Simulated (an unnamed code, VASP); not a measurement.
# Nb in VASP and in the unnamed code

The input POSCAR:

```
Nb
1.0
    0.0000000000      2.1150000000      2.1150000000
    2.0621250000      0.0000000000      2.1150000000
    2.0621250000      2.1150000000      0.0000000000
Nb
1
Direct
    0.0000000000      0.0000000000      0.0000000000
```

Contents of INCAR.step1:

```
ALGO = Normal
EDIFF = 1E-4
ENCUT = 520
GGA = PE
ISMEAR = 0
LASPH = T
LCHARG = F
LREAL = F
LWAVE = T
NBANDS = 12
NELM = 100
PREC = Accurate
SIGMA = 0.15
```

INCAR.step2

```
ALGO = Normal
EDIFF = 1E-7
ENCUT = 520
ISIF = 2
ISMEAR = 0
ISTART = 1
LASPH = T
LCHARG = F
LMIXTAU = T
LREAL = F
LWAVE = F
METAGGA = R2SCAN
NBANDS = 12
NELM = 100
PREC = Accurate
SIGMA = 0.15
```

KPOINTS

```
k-points
0
Gamma
  20 20 20
```

Input for the unnamed code:

```yaml
crystal:
  lattice:
    - [0.0, 2.115, 2.115]
    - [2.062125, 0.0, 2.115]
    - [2.062125, 2.115, 0.0]
  atoms:
    - { symbol: Nb, position: [0.0, 0.0, 0.0] }
basis:
  ecutwfc: 500
kpoints:
  mp_grid: { grid: [20, 20, 20] }
hamiltonian:
  xc: r2scan
scf:
  occupations: { method: gaussian, width: 0.15 }
output:
  forces: true
  stress: true
  eigenvalues: true
  write_density: true
  write_potential: true
  elf: true
  volumetric_format: npy
```

Change from the starting cell: strain -0.0250 x Voigt [1, 0, 0, 0, 0, 0], atoms carried along.

Alike in both runs: task single point; functional r2SCAN; k mesh 20 × 20 × 20; occupations gaussian, width 0.15 eV; no spin polarisation.

```csv
,VASP,unnamed code
version,VASP 6.6.1,unnamed code
potentials or method,"VASP PAW PBE potentials, release 64 (Nb_sv)","scalar-relativistic, plane waves, PAW"
plane-wave cutoff (eV),520,500
valence electrons in the cell,13,13
```

VASP gave:

```
gap on the k mesh at the Fermi level (eV)                     : none
pressure (GPa)                                                : 1.8
traceless stress, the component that is largest in VASP (GPa) : -5.03
```

Problem. Which values does the unnamed code return?

Solution. gap on the k mesh at the Fermi level (eV): none; pressure (GPa): 2.0; traceless stress, the component that is largest in VASP (GPa): -5.06.

VASP's potentials were made for PBE, not for r2SCAN. A gap of «none» marks a metal or a gap that the smearing closes.

Time and hardware:

|  | VASP | unnamed code |
| --- | --- | --- |
| wall time | not given | 17 s |
| run on | 1 core | 1 thread |
| processor | Intel Xeon 6975P-C (Granite Rapids) | Arm Neoverse V2 |
| launch command | `mpirun -np 1 vasp_std > vasp.out` | `dft run input.yaml --threads 1 --pin off --max-ram 2560MiB --backend cpu --events-out ev --progress --plain --runs-dir out` |

Each run was timed once on a host shared with other jobs, which can slow it. A run may also have computed things that aren't shown. The unnamed code was a development build. These times show the scale of the cost.
